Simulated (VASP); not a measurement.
Write the native input for VASP 6.6.1 that does the following.

| Item | Value |
| --- | --- |
| Task | single point |
| Functional | PBEsol |
| Potentials or basis | VASP PAW PBE potentials, release 64 (Be, B) |
| Cutoff | 600 eV |
| k mesh | 10 × 10 × 14 |
| Occupations | gaussian, width 0.1 eV |
| Spin | no spin polarisation |
| Dipole correction | no |
| Further INCAR settings | ALGO = Normal; EDIFF = 1e-06; NBANDS = 14 |

The structure of Be2B3 lies in POSCAR:

```
Be2B3
1.0
    2.0701630516     -3.2330013356      0.0000000000
    2.0701630516      3.2330013356      0.0000000000
    0.0000000000      0.0000000000      2.8240547017
Be B
2 3
Direct
    0.7304704000      0.2695296000      0.5000000000
    0.2695296000      0.7304704000      0.5000000000
    0.5000000000      0.5000000000      0.0000000000
    0.7867012176      0.7867012176      0.5000000000
    0.2132987824      0.2132987824      0.5000000000
```

One way to write it, as run:

INCAR

```
ALGO     = Normal         # electronic algorithm
EDIFF    = 1E-6           # SCF threshold, eV
ENCUT    = 600            # plane-wave cutoff, eV
GGA      = PS             # functional
GGA_COMPAT= F            
ISIF     = 2              # what is computed and relaxed
ISMEAR   = 0              # smearing method
LASPH    = T              # aspherical terms in the spheres
LCHARG   = F              # write CHGCAR
LREAL    = F              # projectors in reciprocal space
LWAVE    = F              # write WAVECAR
NBANDS   = 14             # bands
NELM     = 120            # most SCF steps
PREC     = Accurate       # precision mode
SIGMA    = 0.1            # smearing width, eV
```

KPOINTS

```
k-points
0
Gamma
  10 10 14
```

Potentials or basis: VASP PAW PBE potentials, release 64 (Be, B).

Launch:

```sh
$ cat potpaw_PBE.64/Be/POTCAR potpaw_PBE.64/B/POTCAR > POTCAR
$ mpirun -np 1 vasp_std > vasp.out
```

Results of the run:

```
Pressure               : 0.3 GPa
Largest force          : 0.017 eV/Å
Band gap on the k mesh : zero (an odd number of electrons rules out a gap without spin polarisation)
```

Caveat: the PAW data sets were made with another functional, which shifts forces and pressure a little; an odd number of electrons without spin polarisation forces a metal; a magnetic or distorted state may lie lower.

It took 61 s on 1 thread of Intel Xeon 8481C, on a shared host, peak memory 0.26 GiB.
